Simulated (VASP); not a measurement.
A run of VASP 6.6.1:

File INCAR:

```
SYSTEM = GdCu
PREC = Accurate
ENCUT = 520
EDIFF = 1E-6
ISMEAR = -1
SIGMA = 0.05
LREAL = .FALSE.
LASPH = .TRUE.
NELM = 150
ALGO = Normal
ISIF = 2
LWAVE = .FALSE.
LCHARG = .FALSE.
ISPIN = 2
MAGMOM = 7 0
LORBIT = 11
LMAXMIX = 6
GGA = CA
NBANDS = 26
```

KPOINTS

```
regular mesh
0
G
  11 11 11
  0 0 0
```

POSCAR

```
GdCu
1.0
    3.6368228689      0.0000000000      0.0000000000
    0.0000000000      3.6368228689      0.0000000000
    0.0000000000      0.0000000000      3.6368228689
Gd Cu
1 1
Direct
    0.5000000000      0.5000000000      0.5000000000
    0.0000000000      0.0000000000      0.0000000000
```

Potentials or basis: VASP PAW PBE potentials, release 64 (Gd, Cu).

The run is started by

```bash
$ cat potpaw_PBE.64/Gd/POTCAR potpaw_PBE.64/Cu/POTCAR > POTCAR
$ mpirun -np 1 vasp_std > vasp.out
```

Hardware: 1 thread of Intel(R) Xeon(R) 6975P-C (Granite Rapids) (shared host).

Estimate the wall time of this run.

Wall time 110 s on 1 thread of Intel(R) Xeon(R) 6975P-C (Granite Rapids), on a shared host, peak memory 0.24 GiB. Counts: scf iterations 23, k points 56.
